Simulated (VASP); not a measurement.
Sb:

```xyz
4
Lattice="3.7953 0.0000 0.0000 -1.8976 3.2868 0.0000 0.0000 0.0000 10.3367" Properties=species:S:1:pos:R:3 pbc="T T T"
Sb    0.0000    0.0000    2.5842
Sb    0.0000    0.0000    7.7525
Sb    0.0000    2.1912    7.7525
Sb    1.8976    1.0956    2.5842
```

This isn't the form of Sb at room conditions, which is rhombohedral.

```yaml
Program: VASP 6.6.1
Task: relaxation of cell and atoms
Functional: PBEsol
Potentials_or_basis: VASP PAW PBE potentials, release 64 (Sb)
Cutoff: 500 eV
k_mesh: 6 × 6 × 2
Occupations: gaussian, width 0.1 eV
Spin: no spin polarisation
```

At the start: pressure 74.1 GPa; volume 32.24 Å³/atom.

Problem. Where does the relaxation end?

Solution. Over 25 steps the energy falls by 4865.3 meV/atom and the volume is 34.26 Å³/atom (+6.3 %); space group P6_3/mmc (No. 194, to 0.1 Å) before and after.

The path:
```
step  energy change (eV)  largest force (eV/Å)  pressure (GPa)  volume (Å³)
   1              0.0000                0.0000           74.07       128.94
   2             -7.6341                0.0000           -2.12       554.27
   3             -8.7242                0.0000           -2.67       499.98
   4            -10.0980                0.0000           -3.34       446.75
   5            -17.2734                0.0000           -4.01       264.23
   6            -17.1674                0.0000            6.80       190.65
   7            -18.0905                0.0000           -1.19       231.27
   8            -18.1265                0.0000           -0.10       223.19
   9            -18.1253                0.0000           -0.40       225.33
  10            -18.1333                0.0000           -0.12       221.37
  11            -18.1359                0.0000            0.13       217.98
  12            -18.1406                0.0000            0.14       216.72
  13            -18.1567                0.0000            0.14       212.96
  14            -18.1991                0.0000            0.13       205.47
  15            -18.3290                0.0000            0.05       190.60
  16            -18.7985                0.0000            0.03       161.35
  17            -17.3474                0.0000           18.75       104.72
  18            -18.9950                0.0000            0.16       152.15
  19            -19.3753                0.0000            3.30       128.22
  20            -19.3674                0.0000            1.80       136.14
  21            -19.3932                0.0000            2.30       132.64
  22            -19.3949                0.0000            2.61       130.99
  23            -19.4498                0.0000           -0.78       139.02
  24            -19.4605                0.0000            0.12       136.62
  25            -19.4611                0.0000            0.05       137.02
```

Final structure:
```cif
data_structure
_symmetry_space_group_name_H-M 'P 1'
_symmetry_Int_Tables_number 1
_cell_length_a 4.9994
_cell_length_b 4.9994
_cell_length_c 6.3304
_cell_angle_alpha 90.000
_cell_angle_beta 90.000
_cell_angle_gamma 120.000
_cell_volume 137.02
loop_
_atom_site_label
_atom_site_type_symbol
_atom_site_fract_x
_atom_site_fract_y
_atom_site_fract_z
_atom_site_occupancy
Sb1 Sb 0.00000 0.00000 0.25000 1
Sb2 Sb 0.00000 0.00000 0.75000 1
Sb3 Sb 0.33333 0.66667 0.75000 1
Sb4 Sb 0.66667 0.33333 0.25000 1
```

Caveat: a cell axis changed by over 15 % at a fixed basis, so the end point is rough; the PAW data sets were made with another functional, which shifts forces and pressure a little.

The PBEsol cell relaxation behind this (4 atoms in its input) took 13 min of wall time on one MPI rank of AMD EPYC 7R13. Launch command: `mpirun -np 1 vasp_std > vasp.out`. The host was shared, so the time is rough.
